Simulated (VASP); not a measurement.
Crystal: In.

```
CELL_PARAMETERS angstrom
0.00000 2.39546 2.39546
2.39546 0.00000 2.39546
2.39546 2.39546 0.00000
ATOMIC_POSITIONS crystal
In 0.00000 0.00000 0.00000
```

This isn't the form of In at room conditions, which is tetragonal.

Base run:

| Quantity | Value |
| --- | --- |
| Program | VASP 6.6.1 |
| Functional | r2SCAN |
| Potentials or basis | VASP PAW PBE potentials, release 64 (In_d) |
| Cutoff | 550 eV |
| k mesh | 16 × 16 × 16 |
| Occupations | gaussian, width 0.05 eV |
| Spin | no spin polarisation |

Its results: band gap on the k mesh zero (an odd number of electrons rules out a gap without spin polarisation); pressure -1.6 GPa.

The run is repeated on the same cell with these changes: functional from r2SCAN to PBE; cutoff from 550 eV to 500 eV; k mesh from 16 × 16 × 16 to 8 × 8 × 8. What comes out?

Band gap on the k mesh zero (an odd number of electrons rules out a gap without spin polarisation); pressure 0.0 GPa.

Several settings changed at once.

Caveats: spin-orbit coupling is left out, which moves the levels of the heavy elements; the PAW data sets were made with another functional, which shifts forces and pressure a little (at least some runs).

Wall time of the runs: PBE single point, 5.4 s; r2SCAN single point, 1.8 min. They ran on one MPI rank of Intel Xeon Platinum 8488C (Sapphire Rapids). Launch command: `mpirun -np 1 vasp_std > vasp.out`. Each time covers all that its run computed. The hosts were shared with other jobs, which can slow a run.
